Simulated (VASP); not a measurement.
# Mg (a cell with a defect) in VASP: notebook

The runs below take Mg (a cell with a defect) through single point, with r2SCAN.

Program: VASP 6.6.1. These are calculated values, not measurements. Logs are shortened: lines on timing, memory, paths and dates and some standing lists are left out, and cuts for length are marked.

**1. The cell of the first run**

The cell holds a defect, 13 atoms: a = 6.420 Å, b = 9.630 Å, c = 5.213 Å, α = 90.00°, β = 90.00°, γ = 120.00°.

**2. Single point, r2SCAN**

The input, POSCAR:

```
Mg
1.0
    6.4200000000      0.0000000000      0.0000000000
   -4.8150000000      8.3398250000      0.0000000000
    0.0000000000      0.0000000000      5.2130400000
Mg
13
Direct
   -0.0001395930     -0.0054350149      0.0184426231
    0.1443610228      0.2130424680      0.4578467841
   -0.0196288679      0.3166533671     -0.1164560219
    0.2102514623      0.5947460892      0.5163210638
   -0.0192440416      0.6413766677      0.0159566535
    0.0552367193      0.8383355073      0.5091273290
    0.4686922118     -0.0317469784      0.1388998082
    0.7854323959      0.3110105760      0.3482497902
    0.4571758475      0.3464954503      0.0142907320
    0.6259865242      0.5301463177      0.5362293510
    0.5133868005      0.6712800486      0.0367823564
    0.6606479455      0.9068733256      0.5881696096
    0.4585619726      0.1141821759      0.6901566211
```

The input, INCAR.step1:

```
ALGO = Normal
EDIFF = 1E-4
ENCUT = 520
GGA = PE
ISMEAR = -1
LASPH = True
LCHARG = False
LREAL = False
LWAVE = True
NBANDS = 25
NELM = 60
PREC = Accurate
SIGMA = 0.1
```

The input, INCAR.step2:

```
ALGO = Normal
EDIFF = 1E-7
ENCUT = 520
ISIF = 2
ISMEAR = -1
ISTART = 1
LASPH = True
LCHARG = False
LMIXTAU = True
LREAL = False
LWAVE = False
METAGGA = R2SCAN
NBANDS = 25
NELM = 60
PREC = Accurate
SIGMA = 0.1
```

The input, KPOINTS:

```
k-points
0
Gamma
  2 2 2
```

Potentials or basis: VASP PAW PBE potentials, release 64 (Mg).

Launch:

```sh
$ cat potpaw_PBE.64/Mg/POTCAR > POTCAR
$ cp INCAR.step1 INCAR
$ mpirun -np 1 vasp_std > vasp.out
$ cp INCAR.step2 INCAR
$ mpirun -np 1 vasp_std > vasp.out
```

OUTCAR:

```text
EDIFF = 1E-7
   ENCUT = 520
   ISIF = 2
   ISMEAR = -1
   ISTART = 1
   LASPH = True
   LREAL = False
   METAGGA = R2SCAN
   NELM = 60
   PREC = Accurate

 ion  position               nearest neighbor table
   1  1.000  0.995  0.018-   2 2.93  12 2.94   6 3.08  13 3.09  11 3.12   6 3.16   9 3.19   7 3.21
                             3 3.24   5 3.34   7 3.35   2 3.45  12 3.53
   2  0.144  0.213  0.458-   3 2.84  13 2.89   9 2.91   1 2.93   8 2.95  10 3.10  12 3.11   6 3.37
                             9 3.39   1 3.45   3 3.48   4 3.50
   3  0.980  0.317  0.884-   8 2.71   2 2.84   9 3.01   4 3.01   8 3.05  13 3.08   5 3.20   1 3.24
                             2 3.48  11 3.51   9 3.58   7 3.58
   4  0.210  0.595  0.516-   8 2.87   6 2.97  12 2.97   3 3.01  11 3.02  10 3.03   5 3.13   5 3.14
                            11 3.20  10 3.48   2 3.50
   5  0.981  0.641  0.016-   6 3.09   9 3.13   4 3.13   4 3.14   6 3.15  11 3.16  10 3.19   3 3.20
                             7 3.20   8 3.27  11 3.29   1 3.34  10 3.35
   6  0.055  0.838  0.509-  13 2.79  10 2.87  12 2.95   4 2.97   7 3.00   1 3.08   5 3.09   5 3.15
                             1 3.16   2 3.37  12 3.63
   7  0.469  0.968  0.139-  13 2.75  12 2.84   6 3.00  11 3.06   8 3.08   5 3.20   1 3.21  13 3.21
                            12 3.29   1 3.35   3 3.58
   8  0.785  0.311  0.348-  13 2.68   3 2.71   4 2.87   9 2.88  10 2.94   2 2.95   3 3.05   7 3.08
                             5 3.27
   9  0.457  0.346  0.014-  13 2.81   8 2.88   2 2.91  10 2.93  11 2.97   3 3.01  10 3.13   5 3.13
                             1 3.19   2 3.39   3 3.58
  10  0.626  0.530  0.536-   6 2.87   9 2.93   8 2.94   4 3.03   2 3.10   9 3.13  11 3.18   5 3.19
                            11 3.19   5 3.35   4 3.48  12 3.53
  11  0.513  0.671  0.037-   9 2.97   4 3.02   7 3.06  12 3.06   1 3.12   5 3.16  10 3.18  10 3.19
                             4 3.20   5 3.29  12 3.49   3 3.51
  12  0.661  0.907  0.588-   7 2.84  13 2.92   1 2.94   6 2.95   4 2.97  11 3.06   2 3.11   7 3.29
                            11 3.49   1 3.53  10 3.53   6 3.63
  13  0.459  0.114  0.690-   8 2.68   7 2.75   6 2.79   9 2.81   2 2.89  12 2.92   3 3.08   1 3.09
                             7 3.21

  LATTYP: Found a simple monoclinic cell.
 ALAT       =     6.4200000000
 B/A-ratio  =     0.8120000000
 C/A-ratio  =     1.3228757108
 COS(beta)  =    -0.1889822286

  Lattice vectors:

 A1 = (   6.4200000000,   0.0000000000,   0.0000000000)
 A2 = (   0.0000000000,   0.0000000000,   5.2130400000)
 A3 = (  -1.6050000000,  -8.3398250000,   0.0000000000)

Analysis of symmetry for initial positions (statically):
=====================================================================
 Subroutine PRICEL returns:
 Original cell was already a primitive cell.

 Routine SETGRP: Setting up the symmetry group for a
 simple monoclinic supercell.

 Subroutine GETGRP returns: Found  1 space group operations
 (whereof  1 operations were pure point group operations)
 out of a pool of  4 trial point group operations.

The static configuration has the point symmetry C_1 .

Analysis of symmetry for dynamics (positions and initial velocities):
=====================================================================
 Subroutine PRICEL returns:
 Original cell was already a primitive cell.

 Routine SETGRP: Setting up the symmetry group for a
 simple monoclinic supercell.

 Subroutine GETGRP returns: Found  1 space group operations
 (whereof  1 operations were pure point group operations)
 out of a pool of  4 trial point group operations.

The dynamic configuration has the point symmetry C_1 .

 Subroutine INISYM returns: Found  1 space group operations
 (whereof  1 operations are pure point group operations),
 and found     1 'primitive' translations

----------------------------------------------------------------------------------------

                                     Primitive cell

  volume of cell :     279.1149

  direct lattice vectors                    reciprocal lattice vectors
     6.420000000  0.000000000  0.000000000     0.155763240  0.089929945  0.000000000
    -4.815000000  8.339825000  0.000000000     0.000000000  0.119906593  0.000000000
     0.000000000  0.000000000  5.213040000     0.000000000  0.000000000  0.191826650

  length of vectors
     6.420000000  9.630000313  5.213040000     0.179859895  0.119906593  0.191826650

  position of ions in fractional coordinates (direct lattice)
     0.999860407  0.994564985  0.018442623
     0.144361023  0.213042468  0.457846784
     0.980371132  0.316653367  0.883543978
     0.210251462  0.594746089  0.516321064
     0.980755958  0.641376668  0.015956653
     0.055236719  0.838335507  0.509127329
     0.468692212  0.968253022  0.138899808
     0.785432396  0.311010576  0.348249790
     0.457175847  0.346495450  0.014290732
     0.625986524  0.530146318  0.536229351
     0.513386801  0.671280049  0.036782356
     0.660647946  0.906873326  0.588169610
     0.458561973  0.114182176  0.690156621

  ion indices of the primitive-cell ions
   primitive index   ion index
                 1           1
                 2           2
                 3           3
                 4           4
                 5           5
                 6           6
                 7           7
                 8           8
                 9           9
                10          10
                11          11
                12          12
                13          13

----------------------------------------------------------------------------------------

 KPOINTS: k-points

Automatic generation of k-mesh.
 Grid dimensions read from file:
 generate k-points for:    2    2    2

 Generating k-lattice:

  Cartesian coordinates                     Fractional coordinates (reciprocal lattice)
     0.077881620  0.044964972  0.000000000     0.500000000  0.000000000  0.000000000
     0.000000000  0.059953296  0.000000000     0.000000000  0.500000000  0.000000000
     0.000000000  0.000000000  0.095913325     0.000000000  0.000000000  0.500000000

  Length of vectors
     0.089929947  0.059953296  0.095913325

  Shift w.r.t. Gamma in fractional coordinates (k-lattice)
     0.000000000  0.000000000  0.000000000

 Subroutine IBZKPT returns following result:
 ===========================================

 Found      8 irreducible k-points:

 Following reciprocal coordinates:
            Coordinates               Weight
  0.000000  0.000000  0.000000      1.000000
  0.500000  0.000000  0.000000      1.000000
  0.000000  0.500000  0.000000      1.000000
  0.500000  0.500000  0.000000      1.000000
  0.000000  0.000000  0.500000      1.000000
  0.500000  0.000000  0.500000      1.000000
  0.000000  0.500000  0.500000      1.000000
  0.500000  0.500000  0.500000      1.000000
   k-points           NKPTS =      8   k-points in BZ     NKDIM =      8   number of bands    NBANDS=     25
   number of dos      NEDOS =    301   number of ions     NIONS =     13
   total plane-waves  NPLWV = 138240
   dimension x,y,z NGX =    48 NGY =   72 NGZ =   40
   dimension x,y,z NGXF=    96 NGYF=  144 NGZF=   80
   ions per type =              13
   NGX,Y,Z   is equivalent  to a cutoff of  12.43, 12.43, 12.76 a.u.
   NGXF,Y,Z  is equivalent  to a cutoff of  24.86, 24.86, 25.51 a.u.
 SYSTEM =  unknown system
   PREC   = accura    normal or accurate (medium, high low for compatibility)
   ISTART =      1    job   : 0-new  1-cont  2-samecut
   ICHARG =      0    charge: 1-file 2-atom 10-const
   ISPIN  =      1    spin polarized calculation?
   LNONCOLLINEAR =      F non collinear calculations
   LSORBIT =      F    spin-orbit coupling
   LASPH  =      T    aspherical Exc in radial PAW
   ENCUT  =  520.0 eV  38.22 Ry    6.18 a.u.  11.94 17.91  9.69*2*pi/ulx,y,z
   NELM   =     60;   NELMIN=  2; NELMDL=  0     # of ELM steps
   EDIFF  = 0.1E-06   stopping-criterion for ELM
   LREAL  =      F    real-space projection
   EDIFFG = 0.1E-05   stopping-criterion for IOM
   NSW    =      0    number of steps for IOM
   IBRION =     -1    ionic relax: 0-MD 1-quasi-New 2-CG
   NFREE  =      0    steps in history (QN), initial steepest desc. (CG)
   ISIF   =      2    stress and relaxation
   ISYM   =      2    0-nonsym 1-usesym 2-fastsym
   POTIM  = 0.5000    time-step for ionic-motion
   TEBEG  =    0.0;   TEEND  =   0.0 temperature during run
   PSTRESS=    0.0 pullay stress
   NELECT =      26.0000    total number of electrons
   NUPDOWN=      -1.0000    fix difference up-down
   EMIN   =  10.00;   EMAX   =-10.00  energy-range for DOS
   EFERMI =   0.00;   METHOD = LEGACY
   ISMEAR =    -1;   SIGMA  =   0.10  broadening in eV -4-tet -1-fermi 0-gaus
   EFERMI_NEDOS =   21; number of points for ismear=-14 and -15
   IALGO  =     38    algorithm
   IMIX   =      4    mixing-type and parameters
     AMIX     =   0.40;   BMIX     =  1.00
     AMIX_MAG =   1.60;   BMIX_MAG =  1.00
  volume/ion in A,a.u.               =      21.47       144.89
  Fermi-wavevector in a.u.,A,eV,Ry     =   0.742116  1.402395  7.493214  0.550736
  Thomas-Fermi vector in A             =   1.836918
   LORBIT       =      0    0 simple, 1 ext, 2 COOP (PROOUT), +10 PAW based schemes
   METAGGA = R2SCAN    functional components
   LHFCALC =     F    Hartree Fock is set to
   AEXX    =    0.0000 exact exchange contribution
   IVDW    =     0    specifies the selected vdW correction
   LEPSILON=     F    determine dielectric tensor
   LRPA    =     F    only Hartree local field effects (RPA)
 non-spin polarized calculation
  energy-cutoff  :      520.00
  volume of cell :      279.11
 maximum number of plane-waves:      7532
 NGX is ok and might be reduce to    48

 number of electron      26.0000000 magnetization

 Free energy of the ion-electron system (eV)
  ---------------------------------------------------
  ext. energy  EPLUGINS =         0.00000000
  ---------------------------------------------------
  free energy    TOTEN  =       -52.04753689 eV

  energy without entropy =      -51.93296088  energy(sigma->0) =      -51.99024888

 E-fermi :   2.9148     XC(G=0):  -9.2605

 val. band max:        2.8982109456   @ k =   0.0000   0.0000   0.0000
 cond. band min:       2.9583399719   @ k =   0.0000   0.0000   0.0000
 fundamental gap:      0.0601290263
 Fermi energy:         2.9148328318

 k-point     1 :       0.0000    0.0000    0.0000
  band No.  band energies     occupation
      1      -4.7101      2.00000
      2      -2.4371      2.00000
      3      -2.4100      2.00000
      4      -0.7835      2.00000
      5      -0.7279      2.00000
      6       0.3047      2.00000
[... 17 lines left out ...]
     24       5.9370      0.00000
     25       6.1563      0.00000

 k-point     2 :       0.5000    0.0000    0.0000
  band No.  band energies     occupation
      1      -3.4695      2.00000
      2      -3.3878      2.00000
      3      -2.8415      2.00000
      4      -2.8258      2.00000
      5       0.4172      2.00000
      6       0.5366      2.00000
[... 17 lines left out ...]
     24       6.3523      0.00000
     25       6.6518      0.00000
[... 138 lines left out ...]
     24       7.3647      0.00000
     25       8.3715      0.00000

 k-point     8 :       0.5000    0.5000    0.5000
  band No.  band energies     occupation
      1      -2.4126      2.00000
      2      -2.3117      2.00000
      3      -2.2126      2.00000
      4      -2.0730      2.00000
      5      -0.7014      2.00000
      6      -0.6530      2.00000
[... 17 lines left out ...]
     24       6.2079      0.00000
     25       7.2103      0.00000

------------------------ aborting loop because EDIFF is reached ----------------------------------------

  FORCE on cell =-STRESS in cart. coord.  units (eV):
  Direction    XX          YY          ZZ          XY          YZ          ZX
  --------------------------------------------------------------------------------------
  -------------------------------------------------------------------------------------
  Total        1.4844100      3.9408918     14.7159335      0.6595573      0.0474355     -0.7247722
  in kB        8.5208205     22.6215350     84.4725055      3.7859954      0.2722897     -4.1603423
  external PRESSURE =      38.5382870 kB  Pullay stress =       0.0000000 kB

 VOLUME and BASIS-vectors are now :
 -----------------------------------------------------------------------------
  energy-cutoff  :      520.00
  volume of cell :      279.11
      direct lattice vectors                 reciprocal lattice vectors
     6.420000000  0.000000000  0.000000000     0.155763240  0.089929945  0.000000000
    -4.815000000  8.339825000  0.000000000     0.000000000  0.119906593  0.000000000
     0.000000000  0.000000000  5.213040000     0.000000000  0.000000000  0.191826650

 POSITION                                       TOTAL-FORCE (eV/Angst)
 -----------------------------------------------------------------------------------
      1.63027      8.29450      0.09614         0.006883     -0.001638      0.000144
     -0.09900      1.77674      2.38677         0.026134     -0.022356      0.004138
      4.76930      2.64083      4.60595        -0.010282      0.026451      0.005685
     -1.51389      4.96008      2.69160        -0.002803     -0.010481     -0.001137
      3.20822      5.34897      0.08318         0.015597      0.012815      0.025669
     -3.68197      6.99157      2.65410        -0.002682      0.011535     -0.028487
     -1.65313      8.07506      0.72409        -0.009658      0.001329      0.014810
      3.54496      2.59377      1.81544        -0.008604      0.009239     -0.030274
      1.26669      2.88971      0.07450         0.012962     -0.022911      0.017259
      1.46618      4.42133      2.79539        -0.010911     -0.014887      0.005290
      0.06373      5.59836      0.19175        -0.019461      0.011514      0.003000
     -0.12524      7.56316      3.06615         0.006704     -0.026885      0.007733
      2.39418      0.95226      3.59781        -0.003880      0.026276     -0.023829
 -----------------------------------------------------------------------------------
    total drift:                                0.000204      0.000406      0.000075

  FREE ENERGIE OF THE ION-ELECTRON SYSTEM (eV)
  ---------------------------------------------------
  free  energy   TOTEN  =       -52.0475368917 eV

  energy  without entropy=      -51.9329608764  energy(sigma->0) =      -51.99024888
```

It took 6.9 min on 1 thread of AMD EPYC 9755, shared host; peak memory 0.35 GiB.

What came out:

* Free energy: -52.0475 eV
* Pressure: 3.9 GPa
* Largest force: 0.036 eV/Å
* Band gap on the k mesh: zero (bands 13 and 14 overlap by 2.75 eV)

Forces on the atoms (eV/Å):
```
Mg   0.007 -0.002  0.000
Mg   0.026 -0.022  0.004
Mg  -0.010  0.026  0.006
Mg  -0.003 -0.010 -0.001
Mg   0.016  0.013  0.026
Mg  -0.003  0.012 -0.028
Mg  -0.010  0.001  0.015
Mg  -0.009  0.009 -0.030
Mg   0.013 -0.023  0.017
Mg  -0.011 -0.015  0.005
Mg  -0.019  0.012  0.003
Mg   0.007 -0.027  0.008
Mg  -0.004  0.026 -0.024
```

Caveat: the k points lie up to 0.60 Å⁻¹ apart, too coarse for converged energies and pressures of a metal; the PAW data sets were made with another functional, which shifts forces and pressure a little.

**3. Single point, r2SCAN**

The input, POSCAR:

```
Mg
1.0
    6.4200000000      0.0000000000      0.0000000000
   -4.8150000000      8.3398250000      0.0000000000
    0.0000000000      0.0000000000      5.2130400000
Mg
13
Direct
   -0.0539111785      0.0706729458      0.0098982551
    0.2010503517      0.1611304794      0.5042163498
    0.0741379848      0.3866388084     -0.1722603318
    0.1596484070      0.5906838573      0.4240136274
   -0.1568663799      0.6020390116      0.0763470067
    0.1176709970      0.8522840707      0.7173549407
    0.3581514940     -0.0459122344      0.1857649279
    0.7586681240      0.2535304997      0.3299226555
    0.3920246434      0.3881616221      0.1227115081
    0.6121730772      0.4742785370      0.5920921382
    0.5779167537      0.7531932624     -0.0246305419
    0.6862367536      0.9224174368      0.5538994521
    0.5571859920      0.2179302323      0.8393950555
```

The input, INCAR.step1:

```
  PREC = Accurate
  ENCUT = 520
  ISMEAR = -1
  SIGMA = 0.1
  LREAL = False
  LASPH = True
  NELM = 60
  NBANDS = 25
  GGA = PE
  ALGO = Normal
  EDIFF = 1E-4
  LWAVE = True
  LCHARG = False
```

The input, INCAR.step2:

```
  PREC = Accurate
  ENCUT = 520
  EDIFF = 1E-6
  ISMEAR = -1
  SIGMA = 0.1
  LREAL = False
  LASPH = True
  NELM = 60
  ALGO = Normal
  ISIF = 2
  LWAVE = False
  LCHARG = True
  METAGGA = R2SCAN
  LMIXTAU = True
  LELF = True
  LVHAR = True
  NBANDS = 25
  ISTART = 1
```

The input, KPOINTS:

```
Automatic mesh
0
Gamma
  2 2 2
```

Potentials or basis: VASP PAW PBE potentials, release 64 (Mg).

Launch:

```sh
$ cat potpaw_PBE.64/Mg/POTCAR > POTCAR
$ cp INCAR.step1 INCAR
$ mpirun -np 1 vasp_std > vasp.out
$ cp INCAR.step2 INCAR
$ mpirun -np 1 vasp_std > vasp.out
```

Run time: 5.3 min. Hardware: 1 thread of AMD EPYC 9755, shared host; peak memory 0.35 GiB.

The run converged. Its results:

```
Free energy            : -50.3243 eV
Pressure               : 6.4 GPa
Largest force          : 1.695 eV/Å
Band gap on the k mesh : zero (bands 13 and 14 overlap by 2.50 eV)
```

Forces in eV/Å, atoms in the order of the input:
```
Mg   0.241  0.004  0.422
Mg  -0.498 -0.274 -0.177
Mg  -0.801  0.303 -0.445
Mg   0.815  0.604 -0.212
Mg   1.286  0.446  0.189
Mg  -0.096 -0.113 -0.782
Mg  -0.202 -0.633  0.520
Mg   0.489  0.431  0.311
Mg  -0.357 -0.209  0.479
Mg  -0.230  1.592 -0.018
Mg  -0.825 -1.267  0.767
Mg  -0.432  0.262 -1.274
Mg   0.611 -1.145  0.219
```

Stress tensor (GPa, compression positive):
```
 0.78  1.95  4.06
 1.95  6.16 -2.36
 4.06 -2.36 12.24
```

Levels at points of the mesh, in eV from the Fermi level:
| k point | band 10 | band 11 | band 12 | band 13 | band 14 | band 15 | band 16 | band 17 |
| --- | --- | --- | --- | --- | --- | --- | --- | --- |
| (0.00, 0.00, 0.00) | -0.51 | -0.47 | -0.08 | 0.07 | 0.23 | 0.83 | 1.01 | 1.48 |
| (0.50, 0.00, 0.00) | -0.88 | -0.72 | -0.37 | -0.17 | -0.01 | 0.38 | 0.52 | 0.68 |
| (0.00, 0.50, 0.00) | -1.65 | -1.14 | -0.90 | -0.46 | -0.36 | 1.43 | 1.57 | 1.77 |
| (0.50, 0.50, 0.00) | -0.61 | 0.21 | 0.26 | 0.39 | 0.57 | 0.88 | 1.09 | 1.19 |
| (0.00, 0.00, 0.50) | -1.98 | -1.49 | -1.23 | -0.96 | -0.55 | 0.49 | 0.89 | 1.13 |
| (0.50, 0.00, 0.50) | -1.17 | -0.96 | -0.42 | 0.05 | 0.55 | 0.94 | 1.16 | 1.72 |
| (0.00, 0.50, 0.50) | -1.38 | -1.27 | -1.15 | -1.04 | -0.87 | -0.80 | -0.62 | 0.96 |
| (0.50, 0.50, 0.50) | -2.38 | -2.25 | -1.95 | 1.63 | 1.91 | 2.19 | 2.33 | 2.47 |

Caveat: the k points lie up to 0.60 Å⁻¹ apart, too coarse for converged energies and pressures of a metal; the atoms stand as in a frame of molecular dynamics; the PAW data sets were made with another functional, which shifts forces and pressure a little.

(Part 1 of 2 ends here.)

The gap in the log of VASP goes by the Fermi energy; the results here count the filled bands.